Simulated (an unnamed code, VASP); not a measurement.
# Two plane-wave programs on Na

Contents of INCAR:

```
PREC = Accurate
ENCUT = 520
EDIFF = 1E-6
ISMEAR = -1
SIGMA = 0.1
LREAL = False
LASPH = True
NELM = 100
ALGO = Normal
ISIF = 2
LWAVE = False
LCHARG = False
GGA = B5
ALDAX = 1.0
AGGAX = 1.0
AGGAC = 1.0
ALDAC = 0.0
NBANDS = 14
```

KPOINTS

```
Automatic mesh
0
Gamma
  11 11 6
```

The input POSCAR:

```
Na
1.0
    3.8071612336      0.0000000000      0.0000000000
   -1.9035806168      3.2970983446      0.0000000000
    0.0000000000      0.0000000000      6.2092187761
Na
2
Direct
    0.3333333333      0.6666666667      0.2500000000
    0.6666666667      0.3333333333      0.7500000000
```

Input for the unnamed code:

```yaml
crystal:
  lattice:
    - [3.8071612336, 0.0, 0.0]
    - [-1.9035806168, 3.2970983446, 0.0]
    - [0.0, 0.0, 6.2092187761]
  atoms:
    - { symbol: Na, position: [0.3333333333, 0.6666666667, 0.25] }
    - { symbol: Na, position: [0.6666666667, 0.3333333333, 0.75] }
hamiltonian:
  xc: blyp
  pseudopotentials:
    kind: paw
    paw:
      Na: "pseudopotentials/Na.paw"
basis:
  ecutwfc: 420
  fft_grid_basis: typed
kpoints:
  mp_grid: { grid: [11, 11, 6], shift: [0, 0, 0] }
magnetization:
  spin_polarized: false
scf:
  occupations: { method: fermi_dirac, width: 0.1 }
  lower_state_search: "off"
output:
  stress: true
```

Alike in both runs: task single point; functional BLYP; k mesh 11 × 11 × 6; occupations fermi-dirac, width 0.1 eV; no spin polarisation.

|  | VASP | unnamed code |
| --- | --- | --- |
| version | VASP 6.6.1 | unnamed code |
| potentials or method | VASP PAW PBE potentials, release 64 (Na_pv) | plane waves (420 eV) with PAW, scalar-relativistic |
| plane-wave cutoff (eV) | 520 | 420 |
| valence electrons in the cell | 14 | 18 |

```tsv
	VASP	unnamed code	unnamed code less VASP
pressure (GPa)	-0.3	-0.3	+0.01
traceless stress, the component that is largest in VASP (GPa)	0.09	0.08	-0.001
```

VASP's potentials were made for PBE, not for BLYP. VASP's potentials hold 14 valence electrons a cell and the unnamed code's 18, so a difference there can come from the potentials and not from the codes.
